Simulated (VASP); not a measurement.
Pt: electric field gradients with PBEsol

The system is Pt.

```
CELL_PARAMETERS angstrom
0.00000 1.96090 1.96090
1.96090 0.00000 1.96090
1.96090 1.96090 0.00000
ATOMIC_POSITIONS crystal
Pt 0.00000 0.00000 0.00000
```

- Program: VASP 6.6.1
- Task: electric field gradients
- Functional: PBEsol
- Potentials or basis: VASP PAW PBE potentials, release 64 (Pt)
- Cutoff: 400 eV
- k mesh: 14 × 14 × 14
- Occupations: fermi-dirac, width 0.05 eV
- Spin: no spin polarisation
- Dipole correction: no
- Further INCAR settings: ALGO = Normal; EDIFF = 1e-08; NBANDS = 11

```json
{
 "Pressure": "-1.3 GPa",
 "Band gap on the k mesh": "zero (bands 5 and 6 overlap by 2.23 eV)",
 "Largest electric field gradient by atom": "under 0.05 V/Å² on every atom"
}
```

Levels at points of the mesh, in eV from the Fermi level:
| k point | band 3 | band 4 | band 5 | band 6 | band 7 | band 8 |
| --- | --- | --- | --- | --- | --- | --- |
| (0.00, 0.00, 0.00) | -3.80 | -3.80 | -1.61 | -1.61 | 14.63 | 19.59 |
| (0.50, 0.00, 0.00) | -3.85 | -0.54 | 0.06 | 0.06 | 5.81 | 14.19 |
| (0.50, 0.50, 0.00) | 0.03 | 0.50 | 0.50 | 1.72 | 8.84 | 11.34 |

It took 23 s on 1 thread of Intel(R) Xeon(R) Processor (Emerald Rapids), on a shared host, peak memory 0.12 GiB.

Caveat: the PAW data sets were made with another functional, which shifts forces and pressure a little; spin-orbit coupling is left out, which moves the levels of the heavy elements.
